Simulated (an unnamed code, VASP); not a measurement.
**Two plane-wave programs on SnO**

File INCAR:

```
PREC     = Accurate       # precision mode
ENCUT    = 520            # plane-wave cutoff, eV
EDIFF    = 1E-7           # SCF threshold, eV
ISMEAR   = 0              # smearing method
SIGMA    = 0.05           # smearing width, eV
LREAL    = False          # projectors in reciprocal space
LASPH    = True           # aspherical terms in the spheres
NELM     = 100            # most SCF steps
ALGO     = Normal         # electronic algorithm
ISIF     = 2              # what is computed and relaxed
LWAVE    = False          # write WAVECAR
LCHARG   = False          # write CHGCAR
GGA      = PS             # functional
NBANDS   = 28             # bands
```

File KPOINTS:

```
Automatic mesh
0
Gamma
  10 6 8
```

The input POSCAR:

```
SnO
1.0
    3.5716284880      0.0000000000      0.0000000000
    0.0000000000      6.1455089988      0.0000000000
    0.0000000000      0.0000000000      3.3558894978
Sn O
2 2
Direct
    0.0000000000      0.2337892808      0.5261742991
    0.5000000000      0.7662107192      0.0261742991
    0.0000000000      0.8853564082      0.7238267009
    0.5000000000      0.1146435918      0.2238267009
```

Input for the unnamed code:

```yaml
crystal:
  lattice:
    - [3.571628488, 0.0, 0.0]
    - [0.0, 6.1455089988, 0.0]
    - [0.0, 0.0, 3.3558894978]
  atoms:
    - { symbol: Sn, position: [0.0, 0.2337892808, 0.5261742991] }
    - { symbol: Sn, position: [0.5, 0.7662107192, 0.0261742991] }
    - { symbol: O, position: [0.0, 0.8853564082, 0.7238267009] }
    - { symbol: O, position: [0.5, 0.1146435918, 0.2238267009] }
basis:
  ecutwfc: 420
kpoints:
  mp_grid: { grid: [10, 6, 8] }
hamiltonian:
  xc: pbesol
scf:
  occupations: { method: gaussian, width: 0.05 }
output:
  forces: true
  stress: true
  eigenvalues: true
```

Alike in both runs: task single point; functional PBEsol; k mesh 10 × 6 × 8; occupations gaussian, width 0.05 eV; no spin polarisation.

```csv
,VASP,unnamed code
version,VASP 6.6.1,unnamed code
potentials or method,"VASP PAW PBE potentials, release 64 (Sn_d, O)","scalar-relativistic, plane waves, PAW"
plane-wave cutoff (eV),520,420
valence electrons in the cell,40,40
```

|  | VASP | unnamed code | unnamed code less VASP |
| --- | --- | --- | --- |
| gap on the k mesh at the Fermi level (eV) | 0.98 | 0.99 | +0.008 |
| least direct gap on the mesh (eV) | 1.61 | 1.61 | +0.005 |
| pressure (GPa) | -4.3 | -4.5 | -0.18 |
| traceless stress, the component that is largest in VASP (GPa) | 5.58 | 5.73 | +0.157 |
| rms of the force components (eV/Å) | 0.411 | 0.430 | +0.0195 |

VASP's potentials were made for PBE, not for PBEsol. Atom by atom the forces differ by 0.029 eV/Å (rms over components).
